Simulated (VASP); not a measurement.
# Zr3MoS2 (an interface model) in VASP: relaxation of the atoms with LDA

Aim: the relaxation of the atoms of Zr3MoS2 (an interface model) with LDA.

All numbers are computed with VASP 6.6.1; they aren't measurements. Logs are shortened: lines on timing, memory, paths and dates and some standing lists are left out, and cuts for length are marked.

## 1. The cell of the first run

The cell holds layers of an interface, 6 atoms: a = 3.120 Å, b = 3.120 Å, c = 24.874 Å, α = 90.00°, β = 90.00°, γ = 120.00°.

## 2. Relaxation of the atoms, LDA

Contents of INCAR:

```
ALGO = Normal ; DIPOL = 0.5 0.5 0.501
EDIFF = 1E-7 ; EDIFFG = -0.02
ENCUT = 450 ; GGA = CA
GGA_COMPAT = False ; IBRION = 2
IDIPOL = 3 ; ISIF = 2
ISMEAR = 1 ; LASPH = True
LCHARG = False ; LDIPOL = True
LREAL = False ; LWAVE = False
NELM = 120 ; NELMDL = -8
NELMIN = 4 ; NSW = 80
PREC = Accurate ; SIGMA = 0.1
```

Contents of KPOINTS:

```
k-points
0
Gamma
  12 12 1
```

Contents of POSCAR:

```
Zr3MoS2
1.0
    3.1200740218      0.0000000000      0.0000000000
   -1.5600370109      2.7020633645      0.0000000000
    0.0000000000      0.0000000000     24.8740814772
Zr S Mo
3 2 1
Selective dynamics
Direct
    0.3333333333      0.6666666667      0.2814174267  F F F
    0.6666666667      0.3333333333      0.3792018226  T T T
    0.3333333333      0.6666666667      0.4830388240  T T T
    0.6666666667      0.3333333333      0.5548862095  T T T
    0.6666666667      0.3333333333      0.6839259769  T T T
    0.3333333333      0.6666666667      0.6221937074  T T T
```

Potentials or basis: VASP PAW LDA potentials, release 64 (Zr_sv, S, Mo_sv).

Started as:

```console
> cat potpaw_LDA.64/Zr_sv/POTCAR potpaw_LDA.64/S/POTCAR potpaw_LDA.64/Mo_sv/POTCAR > POTCAR
> mpirun -np 1 vasp_std > vasp.out
```

OUTCAR:

```text
EDIFF = 1E-7
   EDIFFG = -0.02
   ENCUT = 450
   GGA = CA
   IBRION = 2
   ISIF = 2
   ISMEAR = 1
   LASPH = True
   LREAL = False
   NELM = 120
   NELMDL = -8
   NELMIN = 4
   NSW = 80
   PREC = Accurate

 ion  position               nearest neighbor table
   1  0.333  0.667  0.281-   2 3.03   2 3.03   2 3.03
   2  0.667  0.333  0.379-   1 3.03   1 3.03   1 3.03   3 3.15   3 3.15   3 3.15
   3  0.333  0.667  0.483-   4 2.54   4 2.54   4 2.54   2 3.15   2 3.15   2 3.15   6 3.46
   4  0.667  0.333  0.555-   6 2.46   6 2.46   6 2.46   3 2.54   3 2.54   3 2.54
   5  0.667  0.333  0.684-   6 2.37   6 2.37   6 2.37
   6  0.333  0.667  0.622-   5 2.37   5 2.37   5 2.37   4 2.46   4 2.46   4 2.46   3 3.46

  LATTYP: Found a hexagonal cell.
 ALAT       =     3.1200740218
 C/A-ratio  =     7.9722728703

  Lattice vectors:

 A1 = (   3.1200740218,   0.0000000000,   0.0000000000)
 A2 = (  -1.5600370109,   2.7020633645,   0.0000000000)
 A3 = (   0.0000000000,   0.0000000000,  24.8740814772)

Analysis of symmetry for initial positions (statically):
=====================================================================
 Subroutine PRICEL returns:
 Original cell was already a primitive cell.

 Routine SETGRP: Setting up the symmetry group for a
 hexagonal supercell.

 Subroutine GETGRP returns: Found  6 space group operations
 (whereof  6 operations were pure point group operations)
 out of a pool of 24 trial point group operations.

The static configuration has the point symmetry C_3v.

Analysis of symmetry for dynamics (positions and initial velocities):
=====================================================================
 Subroutine PRICEL returns:
 Original cell was already a primitive cell.

 Routine SETGRP: Setting up the symmetry group for a
 hexagonal supercell.

 Subroutine GETGRP returns: Found  6 space group operations
 (whereof  6 operations were pure point group operations)
 out of a pool of 24 trial point group operations.

The dynamic configuration has the point symmetry C_3v.

Analysis of constrained symmetry for selective dynamics:
=====================================================================
 Subroutine PRICEL returns:
 Original cell was already a primitive cell.

 Routine SETGRP: Setting up the symmetry group for a
 hexagonal supercell.

 Subroutine GETGRP returns: Found  6 space group operations
 (whereof  6 operations were pure point group operations)
 out of a pool of 24 trial point group operations.

The constrained configuration has the point symmetry C_3v.

 Subroutine INISYM returns: Found  6 space group operations
 (whereof  6 operations are pure point group operations),
 and found     1 'primitive' translations

----------------------------------------------------------------------------------------

                                     Primitive cell

  volume of cell :     209.7044

  direct lattice vectors                    reciprocal lattice vectors
     3.120074022  0.000000000  0.000000000     0.320505217  0.185043773  0.000000000
    -1.560037011  2.702063364  0.000000000     0.000000000  0.370087546  0.000000000
     0.000000000  0.000000000 24.874081477     0.000000000  0.000000000  0.040202490

  length of vectors
     3.120074022  3.120074022 24.874081477     0.370087546  0.370087546  0.040202490

  position of ions in fractional coordinates (direct lattice)
     0.333333333  0.666666667  0.281417427
     0.666666667  0.333333333  0.379201823
     0.333333333  0.666666667  0.483038824
     0.666666667  0.333333333  0.554886209
     0.666666667  0.333333333  0.683925977
     0.333333333  0.666666667  0.622193707

  ion indices of the primitive-cell ions
   primitive index   ion index
                 1           1
                 2           2
                 3           3
                 4           4
                 5           5
                 6           6

----------------------------------------------------------------------------------------

 KPOINTS: k-points

Automatic generation of k-mesh.
 Grid dimensions read from file:
 generate k-points for:   12   12    1

 Generating k-lattice:

  Cartesian coordinates                     Fractional coordinates (reciprocal lattice)
     0.026708768  0.015420314  0.000000000     0.083333333 -0.000000000  0.000000000
     0.000000000  0.030840629  0.000000000     0.000000000  0.083333333  0.000000000
     0.000000000  0.000000000  0.040202490     0.000000000  0.000000000  1.000000000

  Length of vectors
     0.030840629  0.030840629  0.040202490

  Shift w.r.t. Gamma in fractional coordinates (k-lattice)
     0.000000000  0.000000000  0.000000000

 Subroutine IBZKPT returns following result:
 ===========================================

 Found     19 irreducible k-points:

 Following reciprocal coordinates:
            Coordinates               Weight
  0.000000  0.000000  0.000000      1.000000
  0.083333  0.000000  0.000000      6.000000
  0.166667  0.000000  0.000000      6.000000
  0.250000  0.000000  0.000000      6.000000
  0.333333  0.000000  0.000000      6.000000
  0.416667  0.000000  0.000000      6.000000
[... 11 lines left out ...]
  0.333333  0.250000  0.000000     12.000000
  0.333333  0.333333  0.000000      2.000000
   k-points           NKPTS =     19   k-points in BZ     NKDIM =     19   number of bands    NBANDS=     37
   number of dos      NEDOS =    301   number of ions     NIONS =      6
   total plane-waves  NPLWV = 103680
   dimension x,y,z NGX =    24 NGY =   24 NGZ =  180
   dimension x,y,z NGXF=    48 NGYF=   48 NGZF=  360
   ions per type =               3   2   1
   NGX,Y,Z   is equivalent  to a cutoff of  12.79, 12.79, 12.03 a.u.
   NGXF,Y,Z  is equivalent  to a cutoff of  25.58, 25.58, 24.06 a.u.
 SYSTEM =  unknown system
   PREC   = accura    normal or accurate (medium, high low for compatibility)
   ISTART =      0    job   : 0-new  1-cont  2-samecut
   ICHARG =      2    charge: 1-file 2-atom 10-const
   ISPIN  =      1    spin polarized calculation?
   LNONCOLLINEAR =      F non collinear calculations
   LSORBIT =      F    spin-orbit coupling
   LASPH  =      T    aspherical Exc in radial PAW
   ENCUT  =  450.0 eV  33.07 Ry    5.75 a.u.   5.40  5.40 43.02*2*pi/ulx,y,z
   NELM   =    120;   NELMIN=  4; NELMDL= -8     # of ELM steps
   EDIFF  = 0.1E-06   stopping-criterion for ELM
   LREAL  =      F    real-space projection
   EDIFFG = -.2E-01   stopping-criterion for IOM
   NSW    =     80    number of steps for IOM
   IBRION =      2    ionic relax: 0-MD 1-quasi-New 2-CG
   NFREE  =      1    steps in history (QN), initial steepest desc. (CG)
   ISIF   =      2    stress and relaxation
   ISYM   =      2    0-nonsym 1-usesym 2-fastsym
   POTIM  = 0.5000    time-step for ionic-motion
   TEBEG  =    0.0;   TEEND  =   0.0 temperature during run
   PSTRESS=    0.0 pullay stress
   NELECT =      62.0000    total number of electrons
   NUPDOWN=      -1.0000    fix difference up-down
   EMIN   =  10.00;   EMAX   =-10.00  energy-range for DOS
   EFERMI =   0.00;   METHOD = LEGACY
   ISMEAR =     1;   SIGMA  =   0.10  broadening in eV -4-tet -1-fermi 0-gaus
   EFERMI_NEDOS =   21; number of points for ismear=-14 and -15
   IALGO  =     38    algorithm
   IMIX   =      4    mixing-type and parameters
     AMIX     =   0.40;   BMIX     =  1.00
     AMIX_MAG =   1.60;   BMIX_MAG =  1.00
  volume/ion in A,a.u.               =      34.95       235.86
  Fermi-wavevector in a.u.,A,eV,Ry     =   1.090610  2.060954 16.183187  1.189431
  Thomas-Fermi vector in A             =   2.226838
   LORBIT       =      0    0 simple, 1 ext, 2 COOP (PROOUT), +10 PAW based schemes
   GGA     = CA    functional components
   LHFCALC =     F    Hartree Fock is set to
   AEXX    =    0.0000 exact exchange contribution
   IVDW    =     0    specifies the selected vdW correction
   LEPSILON=     F    determine dielectric tensor
   LRPA    =     F    only Hartree local field effects (RPA)
 conjugate gradient relaxation of ions
 non-spin polarized calculation
 Methfessel and Paxton  Order N= 1 SIGMA  =   0.10
  energy-cutoff  :      450.00
  volume of cell :      209.70
 maximum number of plane-waves:      4623
 NGX is ok and might be reduce to    24
   NGX = 11   NGY = 11   NGZ = 87

 dipolmoment           0.000000      0.000000     -0.010780 electrons x Angstroem

--------------------------------------- Ionic step        1  -------------------------------------------

 number of electron      61.9999996 magnetization

 Free energy of the ion-electron system (eV)
  ---------------------------------------------------
  ext. energy  EPLUGINS =         0.00000000
  ---------------------------------------------------
  free energy    TOTEN  =       -51.78222429 eV

  energy without entropy =      -51.78207932  energy(sigma->0) =      -51.78217597

------------------------ aborting loop because EDIFF is reached ----------------------------------------

  FORCE on cell =-STRESS in cart. coord.  units (eV):
  Direction    XX          YY          ZZ          XY          YZ          ZX
  --------------------------------------------------------------------------------------
  -------------------------------------------------------------------------------------
  Total        2.6930277      2.6930277     -0.0331826     -0.0000000      0.0000000     -0.0000000
  in kB       20.5751936     20.5751936     -0.2535205     -0.0000000      0.0000000     -0.0000000
  external PRESSURE =      13.6322889 kB  Pullay stress =       0.0000000 kB
[... 225 lines left out ...]
  energy  without entropy=      -51.7835099245  energy(sigma->0) =      -51.78374911

--------------------------------------- Ionic step        7  -------------------------------------------

 number of electron      61.9999997 magnetization

 dipolmoment           0.000000      0.000000      0.013352 electrons x Angstroem

 Free energy of the ion-electron system (eV)
  ---------------------------------------------------
  ext. energy  EPLUGINS =         0.00000000
  ---------------------------------------------------
  free energy    TOTEN  =       -51.78388443 eV

  energy without entropy =      -51.78358201  energy(sigma->0) =      -51.78378363

 E-fermi :   2.9638     XC(G=0):  -6.7633

 val. band max:        2.9533169468   @ k =   0.1667   0.0000   0.0000
 cond. band min:       2.9725565782   @ k =   0.2500   0.0833   0.0000
 fundamental gap:      0.0192396314
 Fermi energy:         2.9637629141

 k-point     1 :       0.0000    0.0000    0.0000
  band No.  band energies     occupation
      1     -58.6009      2.00000
      2     -45.5160      2.00000
      3     -45.3222      2.00000
      4     -45.0166      2.00000
      5     -33.0670      2.00000
      6     -32.6739      2.00000
[... 749 lines left out ...]
     36       4.2975     -0.00000
     37       4.8293     -0.00000

------------------------ aborting loop because EDIFF is reached ----------------------------------------

 vacuum level on the upper side and lower side of the slab       (xc-potential included)        -0.010        -0.335

  FORCE on cell =-STRESS in cart. coord.  units (eV):
  Direction    XX          YY          ZZ          XY          YZ          ZX
  --------------------------------------------------------------------------------------
  -------------------------------------------------------------------------------------
  Total        2.7047474      2.7047474     -0.1621913      0.0000000      0.0000000      0.0000000
  in kB       20.6647335     20.6647335     -1.2391693      0.0000000      0.0000000      0.0000000
  external PRESSURE =      13.3634325 kB  Pullay stress =       0.0000000 kB

 VOLUME and BASIS-vectors are now :
 -----------------------------------------------------------------------------
  energy-cutoff  :      450.00
  volume of cell :      209.70
      direct lattice vectors                 reciprocal lattice vectors
     3.120074022  0.000000000  0.000000000     0.320505217  0.185043773  0.000000000
    -1.560037011  2.702063364  0.000000000     0.000000000  0.370087546  0.000000000
     0.000000000  0.000000000 24.874081477     0.000000000  0.000000000  0.040202490
[... 12 lines left out ...]
  FREE ENERGIE OF THE ION-ELECTRON SYSTEM (eV)
  ---------------------------------------------------
  free  energy   TOTEN  =       -51.7838844329 eV

  energy  without entropy=      -51.7835820112  energy(sigma->0) =      -51.78378363

 reached required accuracy - stopping structural energy minimisation

 vacuum level on the upper side and lower side of the slab         7.723         7.391
```

Run time: 16 min. Hardware: 1 thread of Intel Xeon 8259CL, shared host; peak memory 0.33 GiB.

What came out:

```yaml
Free_energy: -51.7839 eV
Energy_gained_by_relaxing: 0.3 meV/atom
Ionic_steps: 7
Band_gap_on_the_k_mesh: zero (bands 31 and 32 overlap by 0.90 eV)
```

The path:
```
step  energy change (eV)  largest force on free atoms (eV/Å)  pressure (GPa)
   1              0.0000                              0.1256            1.36
   2             -0.0008                              0.0902            1.39
   3             -0.0009                              0.0886            1.41
   4             -0.0014                              0.0470            1.38
   5             -0.0016                              0.0350            1.34
   6             -0.0016                              0.0212            1.34
   7             -0.0017                              0.0132            1.34
```

Final structure:
```
Zr S Mo
1.0
     3.12007    0.00000    0.00000
    -1.56004    2.70206    0.00000
     0.00000    0.00000   24.87408
Zr S Mo
3 2 1
Cartesian
  0.0000 1.8014 7.0000
  1.5600 0.9007 9.4099
  0.0000 1.8014 12.0100
  1.5600 0.9007 13.8014
  1.5600 0.9007 17.0158
  0.0000 1.8014 15.4818
```
